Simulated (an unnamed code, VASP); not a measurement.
# Rh in VASP and in the unnamed code

```
Rh
1.0
     0.00000    1.94909    1.99663
     1.94909    0.00000    1.99663
     1.94909    1.94909    0.00000
Rh
1
Direct
  0.00000 0.00000 0.00000
```

Change from the starting cell: strain +0.025 along x and y, +0.050 along z, atoms carried along.

Alike in both runs: task single point; functional PBE; k mesh 22 × 22 × 22; occupations gaussian, width 0.15 eV; no spin polarisation.

```csv
,VASP,unnamed code
version,VASP 6.6.1,unnamed code
potentials or method,"VASP PAW PBE potentials, release 64 (Rh_pv)","scalar-relativistic, plane waves, PAW"
plane-wave cutoff (eV),520,420
valence electrons in the cell,15,17
```

|  | VASP | unnamed code | unnamed code less VASP |
| --- | --- | --- | --- |
| gap on the k mesh at the Fermi level (eV) | none | none | - |
| pressure (GPa) | -16.1 | -16.0 | +0.02 |
| traceless stress, the component that is largest in VASP (GPa) | -2.97 | -2.98 | -0.010 |

A gap of «none» marks a metal or a gap that the smearing closes. VASP's potentials hold 15 valence electrons a cell and the unnamed code's 17, so a difference there can come from the potentials and not from the codes.

Cost of the runs:

- unnamed code: 5.2 s of wall time on 1 thread of an Intel Xeon Platinum 8488C (Sapphire Rapids), started by `dft run input.yaml --threads 1 --pin off --max-ram 2560MiB --backend cpu --events-out ev --progress --plain --runs-dir out`.

Each run was timed once on a shared host, so it is rough. A run may also have computed things that aren't shown. The unnamed code was a development build.
